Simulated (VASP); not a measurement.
# Si4C5 in VASP: notebook

Runs on Si4C5. Level: LDA. Tasks: relaxation of the atoms.

Everything below comes from runs of VASP 6.6.1. Logs are shortened: lines on timing, memory, paths and dates and some standing lists are left out, and cuts for length are marked.

**1. The cell of the first run**

The cell holds a slab with vacuum, 9 atoms: a = 3.056 Å, b = 3.056 Å, c = 23.638 Å, α = 90.00°, β = 90.00°, γ = 120.00°.

**2. Relaxation of the atoms, LDA, collinear spin**

INCAR

```
SYSTEM = Si4C5
ALGO = Normal ; DIPOL = 0.5 0.5 0.370
EDIFF = 1E-7 ; EDIFFG = -0.025
ENCUT = 520 ; GGA = CA
IBRION = 2 ; IDIPOL = 3
ISIF = 2 ; ISMEAR = 0
ISPIN = 2 ; KPAR = 4
LASPH = .TRUE. ; LCHARG = .FALSE.
LDIPOL = .TRUE. ; LORBIT = 11
LREAL = .FALSE. ; LWAVE = .FALSE.
MAGMOM = 0 0 0 0 2 0 0 0 0 ; NELM = 150
NSW = 36 ; PREC = Accurate
SIGMA = 0.05
```

KPOINTS

```
k-points
0
G
  9 9 1
  0 0 0
```

POSCAR

```
Si4C5
1.0
    3.0563072983      0.0000000000      0.0000000000
   -1.5281536492      2.6468397621      0.0000000000
    0.0000000000      0.0000000000     23.6378374631
C Si
5 4
Selective dynamics
Direct
    0.3333333333      0.6666666667      0.1692202176  F F F
    0.6666666667      0.3333333333      0.2753282571  F F F
    0.3333333333      0.6666666667      0.3826369403  F F F
    0.6666666667      0.3333333333      0.4898183375  F F F
    0.3333333333      0.6666666667      0.5930253766  F F T
    0.6666666667      0.3333333333      0.1955786881  F F F
    0.3333333333      0.6666666667      0.3016867276  F F F
    0.6666666667      0.3333333333      0.4074705945  F F F
    0.3333333333      0.6666666667      0.5134918743  F F F
```

Potentials or basis: VASP PAW LDA potentials, release 64 (C, Si).

Run with:

```console
> cat potpaw_LDA.64/C/POTCAR potpaw_LDA.64/Si/POTCAR > POTCAR
> mpirun -np 4 vasp_std > vasp.out
```

OUTCAR:

```text
SYSTEM = Si4C5
   EDIFF = 1E-7
   EDIFFG = -0.025
   ENCUT = 520
   GGA = CA
   IBRION = 2
   ISIF = 2
   ISMEAR = 0
   ISPIN = 2
   LASPH = .TRUE.
   LORBIT = 11
   LREAL = .FALSE.
   NELM = 150
   NSW = 36
   PREC = Accurate

 ion  position               nearest neighbor table
   1  0.333  0.667  0.169-   6 1.87   6 1.87   6 1.87
   2  0.667  0.333  0.275-   7 1.87   7 1.87   7 1.87   6 1.89
   3  0.333  0.667  0.383-   8 1.86   8 1.86   8 1.86   7 1.91
   4  0.667  0.333  0.490-   9 1.85   9 1.85   9 1.85   8 1.95
   5  0.333  0.667  0.593-   9 1.88
   6  0.667  0.333  0.196-   1 1.87   1 1.87   1 1.87   2 1.89   7 3.07   7 3.07   7 3.07
   7  0.333  0.667  0.302-   2 1.87   2 1.87   2 1.87   3 1.91   8 3.06   8 3.06   8 3.06   6 3.07
                             6 3.07   6 3.07
   8  0.667  0.333  0.407-   3 1.86   3 1.86   3 1.86   4 1.95   7 3.06   7 3.06   7 3.06   9 3.07
                             9 3.07   9 3.07
   9  0.333  0.667  0.513-   4 1.85   4 1.85   4 1.85   5 1.88   8 3.07   8 3.07   8 3.07

  LATTYP: Found a hexagonal cell.
 ALAT       =     3.0563072983
 C/A-ratio  =     7.7341167481

  Lattice vectors:

 A1 = (   3.0563072983,   0.0000000000,   0.0000000000)
 A2 = (  -1.5281536492,   2.6468397621,   0.0000000000)
 A3 = (   0.0000000000,   0.0000000000,  23.6378374631)

Analysis of symmetry for initial positions (statically):
=====================================================================
 Subroutine PRICEL returns:
 Original cell was already a primitive cell.

 Routine SETGRP: Setting up the symmetry group for a
 hexagonal supercell.

 Subroutine GETGRP returns: Found  6 space group operations
 (whereof  6 operations were pure point group operations)
 out of a pool of 24 trial point group operations.

The static configuration has the point symmetry C_3v.

Analysis of symmetry for dynamics (positions and initial velocities):
=====================================================================
 Subroutine PRICEL returns:
 Original cell was already a primitive cell.

 Routine SETGRP: Setting up the symmetry group for a
 hexagonal supercell.

 Subroutine GETGRP returns: Found  6 space group operations
 (whereof  6 operations were pure point group operations)
 out of a pool of 24 trial point group operations.

The dynamic configuration has the point symmetry C_3v.

Analysis of constrained symmetry for selective dynamics:
=====================================================================
 Subroutine PRICEL returns:
 Original cell was already a primitive cell.

 Routine SETGRP: Setting up the symmetry group for a
 hexagonal supercell.

 Subroutine GETGRP returns: Found  6 space group operations
 (whereof  6 operations were pure point group operations)
 out of a pool of 24 trial point group operations.

The constrained configuration has the point symmetry C_3v.

Analysis of structural, dynamic, and magnetic symmetry:
=====================================================================
 Subroutine PRICEL returns:
 Original cell was already a primitive cell.

 Routine SETGRP: Setting up the symmetry group for a
 hexagonal supercell.

 Subroutine GETGRP returns: Found  6 space group operations
 (whereof  6 operations were pure point group operations)
 out of a pool of 24 trial point group operations.

The overall configuration has the point symmetry C_3v.

 Subroutine INISYM returns: Found  6 space group operations
 (whereof  6 operations are pure point group operations),
 and found     1 'primitive' translations

----------------------------------------------------------------------------------------

                                     Primitive cell

  volume of cell :     191.2196

  direct lattice vectors                    reciprocal lattice vectors
     3.056307298  0.000000000  0.000000000     0.327192230  0.188904522  0.000000000
    -1.528153649  2.646839762  0.000000000     0.000000000  0.377809044  0.000000000
     0.000000000  0.000000000 23.637837463     0.000000000  0.000000000  0.042305054

  length of vectors
     3.056307298  3.056307298 23.637837463     0.377809044  0.377809044  0.042305054

  position of ions in fractional coordinates (direct lattice)
     0.333333333  0.666666667  0.169220218
     0.666666667  0.333333333  0.275328257
     0.333333333  0.666666667  0.382636940
     0.666666667  0.333333333  0.489818337
     0.333333333  0.666666667  0.593025377
     0.666666667  0.333333333  0.195578688
     0.333333333  0.666666667  0.301686728
     0.666666667  0.333333333  0.407470594
     0.333333333  0.666666667  0.513491874

  ion indices of the primitive-cell ions
[... 36 lines left out ...]

 Following reciprocal coordinates:
            Coordinates               Weight
  0.000000  0.000000  0.000000      1.000000
  0.111111 -0.000000  0.000000      6.000000
  0.222222  0.000000  0.000000      6.000000
  0.333333  0.000000  0.000000      6.000000
  0.444444  0.000000  0.000000      6.000000
  0.111111  0.111111  0.000000      6.000000
  0.222222  0.111111  0.000000     12.000000
  0.333333  0.111111  0.000000     12.000000
  0.444444  0.111111  0.000000      6.000000
  0.222222  0.222222  0.000000      6.000000
  0.333333  0.222222  0.000000     12.000000
  0.333333  0.333333  0.000000      2.000000
   k-points           NKPTS =     12   k-points in BZ     NKDIM =     12   number of bands    NBANDS=     24
   number of dos      NEDOS =    301   number of ions     NIONS =      9
   total plane-waves  NPLWV = 103680
   dimension x,y,z NGX =    24 NGY =   24 NGZ =  180
   dimension x,y,z NGXF=    48 NGYF=   48 NGZF=  360
   ions per type =               5   4
   NGX,Y,Z   is equivalent  to a cutoff of  13.05, 13.05, 12.66 a.u.
   NGXF,Y,Z  is equivalent  to a cutoff of  26.11, 26.11, 25.32 a.u.
 SYSTEM =  Si4C5
   PREC   = accura    normal or accurate (medium, high low for compatibility)
   ISTART =      0    job   : 0-new  1-cont  2-samecut
   ICHARG =      2    charge: 1-file 2-atom 10-const
   ISPIN  =      2    spin polarized calculation?
   LNONCOLLINEAR =      F non collinear calculations
   LSORBIT =      F    spin-orbit coupling
   LASPH  =      T    aspherical Exc in radial PAW
   ENCUT  =  520.0 eV  38.22 Ry    6.18 a.u.   5.68  5.68 43.95*2*pi/ulx,y,z
   NELM   =    150;   NELMIN=  2; NELMDL= -5     # of ELM steps
   EDIFF  = 0.1E-06   stopping-criterion for ELM
   LREAL  =      F    real-space projection
   EDIFFG = -.3E-01   stopping-criterion for IOM
   NSW    =     36    number of steps for IOM
   IBRION =      2    ionic relax: 0-MD 1-quasi-New 2-CG
   NFREE  =      1    steps in history (QN), initial steepest desc. (CG)
   ISIF   =      2    stress and relaxation
   ISYM   =      2    0-nonsym 1-usesym 2-fastsym
   POTIM  = 0.5000    time-step for ionic-motion
   TEBEG  =    0.0;   TEEND  =   0.0 temperature during run
   PSTRESS=    0.0 pullay stress
   NELECT =      36.0000    total number of electrons
   NUPDOWN=      -1.0000    fix difference up-down
   EMIN   =  10.00;   EMAX   =-10.00  energy-range for DOS
   EFERMI =   0.00;   METHOD = LEGACY
   ISMEAR =     0;   SIGMA  =   0.05  broadening in eV -4-tet -1-fermi 0-gaus
   EFERMI_NEDOS =   21; number of points for ismear=-14 and -15
   IALGO  =     38    algorithm
   IMIX   =      4    mixing-type and parameters
     AMIX     =   0.40;   BMIX     =  1.00
     AMIX_MAG =   1.60;   BMIX_MAG =  1.00
  volume/ion in A,a.u.               =      21.25       143.38
  Fermi-wavevector in a.u.,A,eV,Ry     =   0.938278  1.773088 11.978101  0.880366
  Thomas-Fermi vector in A             =   2.065474
   LORBIT       =     11    0 simple, 1 ext, 2 COOP (PROOUT), +10 PAW based schemes
   GGA     = CA    functional components
   LHFCALC =     F    Hartree Fock is set to
   AEXX    =    0.0000 exact exchange contribution
   IVDW    =     0    specifies the selected vdW correction
   LEPSILON=     F    determine dielectric tensor
   LRPA    =     F    only Hartree local field effects (RPA)
 conjugate gradient relaxation of ions
 spin polarized calculation
 Gauss-broadening in eV      SIGMA  =   0.05
  energy-cutoff  :      520.00
  volume of cell :      191.22
 maximum number of plane-waves:      5187
 NGX is ok and might be reduce to    24

 dipolmoment           0.000000      0.000000     -0.016596 electrons x Angstroem

--------------------------------------- Ionic step        1  -------------------------------------------

 number of electron      35.9999998 magnetization       0.2956439

 number of electron      35.9999999 magnetization      -0.8061216

 Free energy of the ion-electron system (eV)
  ---------------------------------------------------
  ext. energy  EPLUGINS =         0.00000000
  ---------------------------------------------------
  free energy    TOTEN  =       -67.86939252 eV

  energy without entropy =      -67.86409476  energy(sigma->0) =      -67.86674364

------------------------ aborting loop because EDIFF is reached ----------------------------------------

  FORCE on cell =-STRESS in cart. coord.  units (eV):
  Direction    XX          YY          ZZ          XY          YZ          ZX
  --------------------------------------------------------------------------------------
  -------------------------------------------------------------------------------------
  Total       -1.4870048     -1.4870048     -1.2786964      0.0000000      0.0000000      0.0000000
  in kB      -12.4592111    -12.4592111    -10.7138509      0.0000000      0.0000000      0.0000000
  external PRESSURE =     -11.8774243 kB  Pullay stress =       0.0000000 kB
[... 73 lines left out ...]
--------------------------------------- Ionic step        3  -------------------------------------------

 number of electron      35.9999998 magnetization      -0.7927443

 dipolmoment           0.000000      0.000000      0.098064 electrons x Angstroem

 Free energy of the ion-electron system (eV)
  ---------------------------------------------------
  ext. energy  EPLUGINS =         0.00000000
  ---------------------------------------------------
  free energy    TOTEN  =       -67.87207038 eV

  energy without entropy =      -67.86696760  energy(sigma->0) =      -67.86951899

 E-fermi :   0.1601     XC(G=0):  -6.2957

 val. band max:        0.1594752681   @ k =   0.3333   0.1111   0.0000
 cond. band min:       0.1818004941   @ k =   0.3333   0.3333   0.0000
 fundamental gap:      0.0223252260
 Fermi energy:         0.1600536788

 spin component 1

 k-point     1 :       0.0000    0.0000    0.0000
  band No.  band energies     occupation
      1     -15.9522      1.00000
      2     -15.0329      1.00000
      3     -13.9034      1.00000
      4     -12.4463      1.00000
      5     -10.1261      1.00000
      6      -7.7365      1.00000
[... 313 lines left out ...]
     23       5.4648      0.00000
     24       5.6759      0.00000
 Fermi energy:         0.1600536788

 spin component 2

 k-point     1 :       0.0000    0.0000    0.0000
  band No.  band energies     occupation
      1     -15.9974      1.00000
      2     -15.1137      1.00000
      3     -13.9955      1.00000
      4     -12.7350      1.00000
      5     -10.0592      1.00000
      6      -7.8522      1.00000
[... 313 lines left out ...]
     23       5.4120      0.00000
     24       5.5617      0.00000

------------------------ aborting loop because EDIFF is reached ----------------------------------------

 vacuum level on the upper side and lower side of the slab       (xc-potential included)         1.056        -1.089

  FORCE on cell =-STRESS in cart. coord.  units (eV):
  Direction    XX          YY          ZZ          XY          YZ          ZX
  --------------------------------------------------------------------------------------
  -------------------------------------------------------------------------------------
  Total       -1.5015618     -1.5015618     -1.8325975      0.0000000     -0.0000000     -0.0000000
  in kB      -12.5811801    -12.5811801    -15.3548390      0.0000000     -0.0000000     -0.0000000
  external PRESSURE =     -13.5057331 kB  Pullay stress =       0.0000000 kB
[... 24 lines left out ...]
  FREE ENERGIE OF THE ION-ELECTRON SYSTEM (eV)
  ---------------------------------------------------
  free  energy   TOTEN  =       -67.8720703843 eV

  energy  without entropy=      -67.8669675986  energy(sigma->0) =      -67.86951899

 reached required accuracy - stopping structural energy minimisation

 vacuum level on the upper side and lower side of the slab         8.564         6.370

 total charge

# of ion       s       p       d       tot
------------------------------------------
    1        0.859   1.555   0.000   2.414
    2        0.838   1.716   0.000   2.554
    3        0.834   1.728   0.000   2.562
    4        0.838   1.712   0.000   2.550
    5        0.991   1.059   0.000   2.050
    6        0.715   1.000   0.000   1.715
    7        0.715   0.983   0.000   1.698
    8        0.718   0.982   0.000   1.700
    9        0.729   1.018   0.000   1.748
--------------------------------------------------
tot          7.238  11.753   0.000  18.991

 magnetization (x)

# of ion       s       p       d       tot
------------------------------------------
    1       -0.041  -0.329   0.000  -0.370
    2       -0.008  -0.058   0.000  -0.066
    3       -0.001  -0.012   0.000  -0.014
    4        0.001   0.001   0.000   0.002
    5        0.013   0.055   0.000   0.068
    6        0.002   0.004   0.000   0.006
    7       -0.003  -0.005   0.000  -0.007
    8        0.001   0.003   0.000   0.004
    9        0.000   0.004   0.000   0.004
--------------------------------------------------
tot         -0.035  -0.337   0.000  -0.373
```

Run time: 5.5 min. Hardware: 4 MPI ranks of Intel Xeon 6975P-C (Granite Rapids), shared host; peak memory 0.33 GiB.

Results:

```yaml
Free_energy: -67.8721 eV
Energy_gained_by_relaxing: 0.3 meV/atom
Ionic_steps: 3
Net_moment: -0.79 μB per cell
Site_moments: C -0.37, -0.07, -0.01, +0.00, +0.07; Si +0.01, -0.01, +0.00 (each value once) μB
Valence_electrons_inside_the_program's_atomic_spheres: C 2.41, 2.55, 2.56, 2.05 (each value once); Si 1.72, 1.70, 1.75 (each value once)
```

Step by step:
```tsv
step	energy change (eV)	largest force on free atoms (eV/Å)	pressure (GPa)
1	0.0000	0.2891	-1.19
2	-0.0024	0.0800	-1.31
3	-0.0027	0.0053	-1.35
```

Final structure:
```
C Si
1.0
     3.05631    0.00000    0.00000
    -1.52815    2.64684    0.00000
     0.00000    0.00000   23.63784
C Si
5 4
Direct
  0.33333 0.66667 0.16922
  0.66667 0.33333 0.27533
  0.33333 0.66667 0.38264
  0.66667 0.33333 0.48982
  0.33333 0.66667 0.59384
  0.66667 0.33333 0.19558
  0.33333 0.66667 0.30169
  0.66667 0.33333 0.40747
  0.33333 0.66667 0.51349
```

Levels at points of the mesh, in eV from the Fermi level:
Spin up:
```tsv
k point	band 15	band 16	band 17	band 18	band 19	band 20	band 21	band 22
(0.00, 0.00, 0.00)	-0.78	-0.12	0.15	0.15	2.41	2.41	4.42	5.33
```
Spin down:
```tsv
k point	band 14	band 15	band 16	band 17	band 18	band 19	band 20	band 21	band 22	band 23
(0.00, 0.00, 0.00)	-1.11	-1.11	-0.32	-0.32	-0.32	2.57	2.57	4.38	5.25	5.70
```

Caveat: a moment this small can come from the mesh or the smearing.

[end of part 1 of 2]
